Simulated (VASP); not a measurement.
# SrCl2 (Fm-3m) in VASP: settings compared

The runs below take SrCl2 through single point, with HSE06, PBE-based screened hybrid with 35 % exact exchange.

All numbers are computed with VASP 6.6.1; they aren't measurements. Logs are shortened: lines on timing, memory, paths and dates and some standing lists are left out, and cuts for length are marked.

### Step 1. The cell of the first run

It takes space group Fm-3m (No. 225, cubic). Conventional cell: a = 6.995 Å, b = 6.995 Å, c = 6.995 Å, α = 90.00°, β = 90.00°, γ = 90.00°. Within 4.0 Å of Sr (site symmetry m-3m) lie 8 Cl at 3.03 Å. Cl (site symmetry -43m) has 4 Sr at 3.03 Å and 6 Cl at 3.50 Å within 4.0 Å.

### Step 2. Single point, HSE06

Input file POSCAR:

```
SrCl2
1.0
    0.0000000000      3.4976509443      3.4976509443
    3.4976509443      0.0000000000      3.4976509443
    3.4976509443      3.4976509443      0.0000000000
Sr Cl
1 2
Direct
    0.0000000000      0.0000000000      0.0000000000
    0.2500000000      0.2500000000      0.2500000000
    0.7500000000      0.7500000000      0.7500000000
```

Input file INCAR.step1:

```
PREC = Accurate ; ENCUT = 520
EDIFF = 1E-5 ; ISMEAR = 0
SIGMA = 0.01 ; LREAL = False
LASPH = True ; NELM = 80
ALGO = Normal ; ISIF = 2
LWAVE = True ; LCHARG = False
GGA = PE ; NBANDS = 19
```

Input file INCAR.step2:

```
PREC = Accurate ; ENCUT = 520
EDIFF = 1E-6 ; ISMEAR = 0
SIGMA = 0.01 ; LREAL = False
LASPH = True ; NELM = 80
ALGO = Normal ; ISIF = 2
LWAVE = False ; LCHARG = False
GGA = PE ; LHFCALC = True
HFSCREEN = 0.2079 ; PRECFOCK = Normal
ISTART = 1 ; NBANDS = 19
```

Input file KPOINTS:

```
Automatic mesh
0
Gamma
  4 4 4
```

Potentials or basis: VASP PAW PBE potentials, release 64 (Sr_sv, Cl).

Launch:

```sh
> cat potpaw_PBE.64/Sr_sv/POTCAR potpaw_PBE.64/Cl/POTCAR > POTCAR
> cp INCAR.step1 INCAR
> mpirun -np 1 vasp_std > vasp.out
> cp INCAR.step2 INCAR
> mpirun -np 1 vasp_std > vasp.out
```

OUTCAR:

```text
PREC = Accurate
   ENCUT = 520
   EDIFF = 1E-6
   ISMEAR = 0
   LREAL = False
   LASPH = True
   NELM = 80
   ISIF = 2
   GGA = PE
   LHFCALC = True
   HFSCREEN = 0.2079
   PRECFOCK = Normal
   ISTART = 1

 ion  position               nearest neighbor table
   1  0.000  0.000  0.000-   3 3.03   3 3.03   3 3.03   2 3.03   3 3.03   2 3.03   2 3.03   2 3.03

   2  0.250  0.250  0.250-   1 3.03   1 3.03   1 3.03   1 3.03
   3  0.750  0.750  0.750-   1 3.03   1 3.03   1 3.03   1 3.03

  LATTYP: Found a face centered cubic cell.
 ALAT       =     6.9953018886

  Lattice vectors:

 A1 = (   0.0000000000,   3.4976509443,   3.4976509443)
 A2 = (   3.4976509443,   0.0000000000,   3.4976509443)
 A3 = (   3.4976509443,   3.4976509443,   0.0000000000)

Analysis of symmetry for initial positions (statically):
=====================================================================
 Subroutine PRICEL returns:
 Original cell was already a primitive cell.

 Routine SETGRP: Setting up the symmetry group for a
 face centered cubic supercell.

 Subroutine GETGRP returns: Found 48 space group operations
 (whereof 48 operations were pure point group operations)
 out of a pool of 48 trial point group operations.

The static configuration has the point symmetry O_h .

Analysis of symmetry for dynamics (positions and initial velocities):
=====================================================================
 Subroutine PRICEL returns:
 Original cell was already a primitive cell.

 Routine SETGRP: Setting up the symmetry group for a
 face centered cubic supercell.

 Subroutine GETGRP returns: Found 48 space group operations
 (whereof 48 operations were pure point group operations)
 out of a pool of 48 trial point group operations.

The dynamic configuration has the point symmetry O_h .

 Subroutine INISYM returns: Found 48 space group operations
 (whereof 48 operations are pure point group operations),
 and found     1 'primitive' translations

----------------------------------------------------------------------------------------

                                     Primitive cell

  volume of cell :      85.5775

  direct lattice vectors                    reciprocal lattice vectors
     0.000000000  3.497650944  3.497650944    -0.142953087  0.142953087  0.142953087
     3.497650944  0.000000000  3.497650944     0.142953087 -0.142953087  0.142953087
     3.497650944  3.497650944  0.000000000     0.142953087  0.142953087 -0.142953087

  length of vectors
     4.946425402  4.946425402  4.946425402     0.247602010  0.247602010  0.247602010

  position of ions in fractional coordinates (direct lattice)
     0.000000000  0.000000000  0.000000000
     0.250000000  0.250000000  0.250000000
     0.750000000  0.750000000  0.750000000

  ion indices of the primitive-cell ions
   primitive index   ion index
                 1           1
                 2           2
                 3           3

----------------------------------------------------------------------------------------

 KPOINTS: Automatic mesh

Automatic generation of k-mesh.
 Grid dimensions read from file:
 generate k-points for:    4    4    4

 Generating k-lattice:

  Cartesian coordinates                     Fractional coordinates (reciprocal lattice)
    -0.035738272  0.035738272  0.035738272     0.250000000  0.000000000  0.000000000
     0.035738272 -0.035738272  0.035738272     0.000000000  0.250000000  0.000000000
     0.035738272  0.035738272 -0.035738272     0.000000000  0.000000000  0.250000000

  Length of vectors
     0.061900502  0.061900502  0.061900502

  Shift w.r.t. Gamma in fractional coordinates (k-lattice)
     0.000000000  0.000000000  0.000000000

 Subroutine IBZKPT returns following result:
 ===========================================

 Found      8 irreducible k-points:

 Following reciprocal coordinates:
            Coordinates               Weight
  0.000000  0.000000  0.000000      1.000000
  0.250000  0.000000  0.000000      8.000000
  0.500000  0.000000  0.000000      4.000000
  0.250000  0.250000  0.000000      6.000000
  0.500000  0.250000  0.000000     24.000000
 -0.250000  0.250000  0.000000     12.000000
  0.500000  0.500000  0.000000      3.000000
 -0.250000  0.500000  0.250000      6.000000
   k-points           NKPTS =      8   k-points in BZ     NKDIM =     64   number of bands    NBANDS=     19
   number of dos      NEDOS =    301   number of ions     NIONS =      3
   total plane-waves  NPLWV =  64000
   dimension x,y,z NGX =    40 NGY =   40 NGZ =   40
   dimension x,y,z NGXF=    80 NGYF=   80 NGZF=   80
   ions per type =               1   2
   NGX,Y,Z   is equivalent  to a cutoff of  13.44, 13.44, 13.44 a.u.
   NGXF,Y,Z  is equivalent  to a cutoff of  26.89, 26.89, 26.89 a.u.
 SYSTEM =  unknown system
   PREC   = accura    normal or accurate (medium, high low for compatibility)
   ISTART =      1    job   : 0-new  1-cont  2-samecut
   ICHARG =      0    charge: 1-file 2-atom 10-const
   ISPIN  =      1    spin polarized calculation?
   LNONCOLLINEAR =      F non collinear calculations
   LSORBIT =      F    spin-orbit coupling
   LASPH  =      T    aspherical Exc in radial PAW
   ENCUT  =  520.0 eV  38.22 Ry    6.18 a.u.   9.20  9.20  9.20*2*pi/ulx,y,z
   NELM   =     80;   NELMIN=  2; NELMDL=  0     # of ELM steps
   EDIFF  = 0.1E-05   stopping-criterion for ELM
   LREAL  =      F    real-space projection
   EDIFFG = 0.1E-04   stopping-criterion for IOM
   NSW    =      0    number of steps for IOM
   IBRION =     -1    ionic relax: 0-MD 1-quasi-New 2-CG
   NFREE  =      0    steps in history (QN), initial steepest desc. (CG)
   ISIF   =      2    stress and relaxation
   ISYM   =      3    0-nonsym 1-usesym 2-fastsym
   POTIM  = 0.5000    time-step for ionic-motion
   TEBEG  =    0.0;   TEEND  =   0.0 temperature during run
   PSTRESS=    0.0 pullay stress
   NELECT =      24.0000    total number of electrons
   NUPDOWN=      -1.0000    fix difference up-down
   EMIN   =  10.00;   EMAX   =-10.00  energy-range for DOS
   EFERMI =   0.00;   METHOD = LEGACY
   ISMEAR =     0;   SIGMA  =   0.01  broadening in eV -4-tet -1-fermi 0-gaus
   EFERMI_NEDOS =   21; number of points for ismear=-14 and -15
   IALGO  =     38    algorithm
   IMIX   =      1    mixing-type and parameters
     AMIX     =   0.40;   BMIX     =  1.00
     AMIX_MAG =   1.60;   BMIX_MAG =  1.00
  volume/ion in A,a.u.               =      28.53       192.50
  Fermi-wavevector in a.u.,A,eV,Ry     =   1.071582  2.024997 15.623409  1.148288
  Thomas-Fermi vector in A             =   2.207327
   LORBIT       =      0    0 simple, 1 ext, 2 COOP (PROOUT), +10 PAW based schemes
   GGA     = PE    functional components
   LHFCALC =     T    Hartree Fock is set to
   PRECFOCK=normal    Normal, Fast or Accurate (Low or Medium for compatibility)
   ENCUT4O =  -1.0   cutoff for four orbital integrals eV
   NKREDX  =     1    reduce k-point grid by
   NKREDY  =     1    reduce k-point grid by
   NKREDZ  =     1    reduce k-point grid by
   AEXX    =    0.2500 exact exchange contribution
   HFSCREEN=    0.2079 screening length (either q_TF or 0.3 A-1)
   HFSCREENC=   0.2079 screening length for correlation (either q_TF or 0.3 A-1)
   ENCUTFOCK=  -1.0 apply spherical cutoff to Coloumb kernel
   IVDW    =     0    specifies the selected vdW correction
   LEPSILON=     F    determine dielectric tensor
   LRPA    =     F    only Hartree local field effects (RPA)
 non-spin polarized calculation
 Gauss-broadening in eV      SIGMA  =   0.01
  energy-cutoff  :      520.00
  volume of cell :       85.58
 maximum number of plane-waves:      2332
 NGX is ok and might be reduce to    40

 number of electron      24.0000002 magnetization

 Free energy of the ion-electron system (eV)
  ---------------------------------------------------
  ext. energy  EPLUGINS =         0.00000000
  ---------------------------------------------------
  free energy    TOTEN  =       -14.81299876 eV

  energy without entropy =      -14.81299876  energy(sigma->0) =      -14.81299876

 E-fermi :  -0.6571     XC(G=0):  -6.8780

 val. band max:       -0.8231776476   @ k =   0.5000   0.5000   0.0000
 cond. band min:       5.7609724139   @ k =   0.0000   0.0000   0.0000
 fundamental gap:      6.5841500616
 Fermi energy:        -0.6571208569

 k-point     1 :       0.0000    0.0000    0.0000
  band No.  band energies     occupation
      1     -35.8049      2.00000
      2     -16.5201      2.00000
      3     -16.5200      2.00000
      4     -16.5200      2.00000
      5     -15.3503      2.00000
      6     -14.4435      2.00000
[... 11 lines left out ...]
     18       9.5364      0.00000
     19      10.1554      0.00000

 k-point     2 :       0.2500    0.0000    0.0000
  band No.  band energies     occupation
      1     -35.8031      2.00000
      2     -16.7475      2.00000
      3     -16.5283      2.00000
      4     -16.5283      2.00000
      5     -15.0147      2.00000
      6     -14.5376      2.00000
[... 11 lines left out ...]
     18       9.3474      0.00000
     19      10.3048      0.00000

 k-point     3 :       0.5000    0.0000    0.0000
  band No.  band energies     occupation
      1     -35.8014      2.00000
      2     -16.8982      2.00000
      3     -16.5366      2.00000
      4     -16.5366      2.00000
      5     -14.9246      2.00000
      6     -14.4498      2.00000
[... 11 lines left out ...]
     18       9.3923      0.00000
     19       9.3923      0.00000

 k-point     4 :       0.2500    0.2500    0.0000
  band No.  band energies     occupation
      1     -35.8026      2.00000
      2     -16.7997      2.00000
      3     -16.5397      2.00000
      4     -16.5397      2.00000
      5     -14.8619      2.00000
      6     -14.6104      2.00000
[... 11 lines left out ...]
     18       9.2338      0.00000
     19       9.6989      0.00000

 k-point     5 :       0.5000    0.2500    0.0000
  band No.  band energies     occupation
      1     -35.8008      2.00000
      2     -16.8741      2.00000
      3     -16.6427      2.00000
      4     -16.5479      2.00000
      5     -14.7205      2.00000
      6     -14.5457      2.00000
[... 11 lines left out ...]
     18       9.5586      0.00000
     19      10.3289      0.00000

 k-point     6 :      -0.2500    0.2500    0.0000
  band No.  band energies     occupation
      1     -35.8014      2.00000
      2     -16.8055      2.00000
      3     -16.6682      2.00000
      4     -16.5367      2.00000
      5     -14.7323      2.00000
      6     -14.5984      2.00000
[... 11 lines left out ...]
     18       9.3098      0.00000
     19      10.5553      0.00000

 k-point     7 :       0.5000    0.5000    0.0000
  band No.  band energies     occupation
      1     -35.8002      2.00000
      2     -16.9819      2.00000
      3     -16.5592      2.00000
      4     -16.5592      2.00000
      5     -14.7662      2.00000
      6     -14.4507      2.00000
[... 11 lines left out ...]
     18       9.1816      0.00000
     19      10.6040      0.00000

 k-point     8 :      -0.2500    0.5000    0.2500
  band No.  band energies     occupation
      1     -35.8002      2.00000
      2     -16.7890      2.00000
      3     -16.7890      2.00000
      4     -16.5596      2.00000
      5     -14.5901      2.00000
      6     -14.5901      2.00000
[... 11 lines left out ...]
     18      10.1833      0.00000
     19      11.2733      0.00000

------------------------ aborting loop because EDIFF is reached ----------------------------------------

  FORCE on cell =-STRESS in cart. coord.  units (eV):
  Direction    XX          YY          ZZ          XY          YZ          ZX
  --------------------------------------------------------------------------------------
  -------------------------------------------------------------------------------------
  Total        0.1362961      0.1362961      0.1362961      0.0000000      0.0000000      0.0000000
  in kB        2.5517303      2.5517303      2.5517303      0.0000000      0.0000000      0.0000000
  external PRESSURE =       2.5517303 kB  Pullay stress =       0.0000000 kB

 VOLUME and BASIS-vectors are now :
 -----------------------------------------------------------------------------
  energy-cutoff  :      520.00
  volume of cell :       85.58
      direct lattice vectors                 reciprocal lattice vectors
     0.000000000  3.497650944  3.497650944    -0.142953087  0.142953087  0.142953087
     3.497650944  0.000000000  3.497650944     0.142953087 -0.142953087  0.142953087
     3.497650944  3.497650944  0.000000000     0.142953087  0.142953087 -0.142953087

 POSITION                                       TOTAL-FORCE (eV/Angst)
 -----------------------------------------------------------------------------------
      0.00000      0.00000      0.00000        -0.000000     -0.000000     -0.000000
      1.74883      1.74883      1.74883         0.000000      0.000000      0.000000
      5.24648      5.24648      5.24648        -0.000000     -0.000000     -0.000000
 -----------------------------------------------------------------------------------
    total drift:                               -0.000000     -0.000000     -0.000000

  FREE ENERGIE OF THE ION-ELECTRON SYSTEM (eV)
  ---------------------------------------------------
  free  energy   TOTEN  =       -14.8129987594 eV

  energy  without entropy=      -14.8129987594  energy(sigma->0) =      -14.81299876
```

Wall time 19 min (1 thread of AMD EPYC 7R43 (Zen 3), shared host); peak memory 0.3 GiB.

What came out:

```yaml
Free_energy: -14.8130 eV
Pressure: 0.3 GPa
Band_gap_on_the_k_mesh: 6.58 eV (least direct gap 6.82 eV)
```

Levels at points of the mesh, in eV from the valence-band top:
| k point | band 10 | band 11 | band 12 | band 13 | band 14 | band 15 |
| --- | --- | --- | --- | --- | --- | --- |
| (0.00, 0.00, 0.00) | -0.36 | -0.36 | -0.36 | 6.58 | 7.52 | 7.52 |
| (0.50, 0.00, 0.00) | -1.39 | -1.12 | -1.12 | 8.18 | 8.18 | 9.05 |
| (0.50, 0.50, 0.00) | -0.41 | -0.41 | 0.00 | 6.82 | 8.53 | 9.18 |

Caveat: the PAW data sets were made with another functional, which shifts forces and pressure a little. A k mesh can miss the band edges.

### Step 3. Single point, PBE-based screened hybrid with 35 % exact exchange

POSCAR is that of step 2.

Input file INCAR.step1:

```
SYSTEM = SrCl2
PREC     = Accurate       ! precision mode
ENCUT    = 520            ! plane-wave cutoff, eV
EDIFF    = 1E-5           ! SCF threshold, eV
ISMEAR   = 0              ! smearing method
SIGMA    = 0.01           ! smearing width, eV
LREAL    = .FALSE.        ! projectors in reciprocal space
LASPH    = .TRUE.         ! aspherical terms in the spheres
NELM     = 100            ! most SCF steps
ALGO     = Normal         ! electronic algorithm
ISIF     = 2              ! what is computed and relaxed
LWAVE    = .TRUE.         ! write WAVECAR
LCHARG   = .FALSE.        ! write CHGCAR
NBANDS   = 19             ! bands
GGA      = PE             ! functional
```

Input file INCAR.step2:

```
SYSTEM = SrCl2
PREC     = Accurate       ! precision mode
ENCUT    = 520            ! plane-wave cutoff, eV
EDIFF    = 1E-7           ! SCF threshold, eV
ISMEAR   = 0              ! smearing method
SIGMA    = 0.01           ! smearing width, eV
LREAL    = .FALSE.        ! projectors in reciprocal space
LASPH    = .TRUE.         ! aspherical terms in the spheres
NELM     = 100            ! most SCF steps
ALGO     = Normal         ! electronic algorithm
ISIF     = 2              ! what is computed and relaxed
LWAVE    = .FALSE.        ! write WAVECAR
LCHARG   = .FALSE.        ! write CHGCAR
GGA      = PE             ! functional
LHFCALC  = .TRUE.         ! exact exchange
AEXX     = 0.35           ! exact-exchange fraction
HFSCREEN = 0.5            ! screening, 1/A
PRECFOCK = Normal       
NBANDS   = 19             ! bands
ISTART   = 1
```

Input file KPOINTS:

```
regular mesh
0
G
  4 4 4
  0 0 0
```

Potentials or basis: VASP PAW PBE potentials, release 64 (Sr_sv, Cl).

Launch:

```sh
> cat potpaw_PBE.64/Sr_sv/POTCAR potpaw_PBE.64/Cl/POTCAR > POTCAR
> cp INCAR.step1 INCAR
> mpirun -np 1 vasp_std > vasp.out
> cp INCAR.step2 INCAR
> mpirun -np 1 vasp_std > vasp.out
```

Run time: 16 min. Hardware: 1 thread of AMD EPYC 7R43 (Zen 3), shared host; peak memory 0.31 GiB.

Results (log left out):

- Free energy: -14.5214 eV
- Pressure: 0.1 GPa
- Band gap on the k mesh: 6.26 eV (least direct gap 6.46 eV)

Levels at points of the mesh, in eV from the valence-band top:
```
           k point  band 8  band 9  band 10  band 11  band 12  band 13  band 14  band 15  band 16  band 17
(0.00, 0.00, 0.00)   -2.20   -2.20    -0.35    -0.35    -0.35     6.26     7.15     7.15     9.99     9.99
(0.50, 0.00, 0.00)   -1.60   -1.53    -1.36    -1.10    -1.10     7.81     7.81     8.69     8.76     9.84
(0.50, 0.50, 0.00)   -1.97   -1.97    -0.40    -0.40     0.00     6.46     8.17     8.80     9.20     9.20
```

Caveat: the PAW data sets were made with another functional, which shifts forces and pressure a little. A k mesh can miss the band edges.
